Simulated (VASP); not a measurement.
Set up this calculation in VASP 6.6.1, as the native input.

| Item | Value |
| --- | --- |
| Task | single point |
| Functional | PBE |
| Potentials or basis | VASP PAW PBE potentials, release 64 (Ti_sv, Si) |
| Cutoff | 520 eV |
| k mesh | 8 × 6 × 4 |
| Occupations | gaussian, width 0.2 eV |
| Spin | no spin polarisation |
| Dipole correction | no |
| Further INCAR settings | ALGO = Fast; EDIFF = 1e-06; NBANDS = 37 |

The structure of Ti2Si lies in POSCAR:

```
Ti2Si
1.0
   -0.0029222014      0.0000323928      2.6538961807
    4.4114406982     -0.0000929829     -0.0047281907
   -0.0003919829      7.6192152156      0.0002085536
Ti Si
4 2
Direct
    0.5345527734      0.9997006935      0.3325872238
    0.4654602891      0.5003705671      0.8325887210
    0.5295809950      0.4996586255      0.1674466934
    0.4704439648      1.0002724152      0.6674398432
   -0.0003625785     -0.0000062772     -0.0000285158
    0.0003245562      0.5000039757      0.4999660343
```

One way to write it, as run:

INCAR

```
SYSTEM = Ti2Si
PREC = Accurate
ENCUT = 520
EDIFF = 1E-6
ISMEAR = 0
SIGMA = 0.2
LREAL = .FALSE.
LASPH = .TRUE.
NELM = 100
ALGO = Fast
ISIF = 2
LWAVE = .FALSE.
LCHARG = .FALSE.
GGA = PE
NBANDS = 37
```

KPOINTS

```
regular mesh
0
G
  8 6 4
  0 0 0
```

Potentials or basis: VASP PAW PBE potentials, release 64 (Ti_sv, Si).

Command:

```bash
$ cat potpaw_PBE.64/Ti_sv/POTCAR potpaw_PBE.64/Si/POTCAR > POTCAR
$ mpirun -np 1 vasp_std > vasp.out
```

It gave:

| Quantity | Value |
| --- | --- |
| Pressure | -0.1 GPa |
| Largest force | 0.006 eV/Å |
| Band gap on the k mesh | zero (bands 28 and 29 overlap by 0.59 eV) |

It took 16 min on 1 thread of Intel(R) Xeon(R) Platinum 8259CL CPU @ 2.50GHz (Skylake/Cascade Lake), on a shared host, peak memory 0.37 GiB.
